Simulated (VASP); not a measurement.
A run of VASP 6.6.1:

INCAR

```
ALGO = Normal ; EDIFF = 1E-6
EDIFFG = -0.005 ; ENCUT = 600
GGA = PE ; IBRION = 2
ISIF = 3 ; ISMEAR = -1
LASPH = True ; LCHARG = False
LREAL = False ; LWAVE = False
NELM = 80 ; NSW = 60
PREC = Accurate ; PSTRESS = 2200.0
SIGMA = 0.05
```

Contents of KPOINTS:

```
k-points
0
Gamma
  19 19 11
```

Contents of POSCAR:

```
V
1.0
    2.2704327475      0.0000000000      0.0000000000
   -1.1352163738      1.9662524369      0.0000000000
    0.0000000000      0.0000000000      3.6781010510
V
2
Direct
    0.3333333333      0.6666666667      0.2500000000
    0.6666666667      0.3333333333      0.7500000000
```

Potentials or basis: VASP PAW PBE potentials, release 64 (V_sv).

Launch:

```bash
$ cat potpaw_PBE.64/V_sv/POTCAR > POTCAR
$ mpirun -np 1 vasp_std > vasp.out
```

Hardware: 1 thread of Intel Xeon 8259CL, with other jobs on the host.

Q: How long does it take, and how much memory?

A: It took 18 min on 1 thread of Intel Xeon 8259CL, with other jobs on the host, peak memory 0.2 GiB. Counts: scf iterations 117, k points 240, ion steps 17.
